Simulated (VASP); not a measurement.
A run of VASP 6.6.1:

File INCAR:

```
SYSTEM = ScAl2
PREC = Accurate
ENCUT = 500
EDIFF = 1E-7
ISMEAR = -1
SIGMA = 0.05
LREAL = .False.
LASPH = .True.
NELM = 120
ALGO = Normal
ISIF = 8
LWAVE = .False.
LCHARG = .False.
GGA = CA
IBRION = 2
NSW = 50
EDIFFG = -0.03
GGA_COMPAT = .False.
NELMIN = 4
```

KPOINTS

```
Automatic mesh
0
Gamma
  5 5 5
  0 0 0
```

The input POSCAR:

```
ScAl2
1.0
    0.0000000000      3.7776526800      3.7776526800
    3.7776526800      0.0000000000      3.7776526800
    3.7776526800      3.7776526800      0.0000000000
Sc Al
2 4
Direct
    0.5000000000      0.5000000000      0.5000000000
    0.7500000013      0.7500000013      0.7500000013
    0.1250000000      0.1250000000      0.1250000000
    0.6250000000      0.1250000000      0.1250000000
    0.1250000000      0.6250000000      0.1250000000
    0.1250000000      0.1250000000      0.6250000000
```

Potentials or basis: VASP PAW LDA potentials, release 64 (Sc_sv, Al).

Launch:

```bash
$ cat potpaw_LDA.64/Sc_sv/POTCAR potpaw_LDA.64/Al/POTCAR > POTCAR
$ mpirun -np 1 vasp_std > vasp.out
```

Hardware: 1 thread of Intel Xeon 8481C (shared host).

How long does it take, and how much memory?

It took 36 s on 1 thread of Intel Xeon 8481C, with other jobs on the host, peak memory 0.21 GiB. Counts: scf iterations 32, k points 10, ion steps 3.
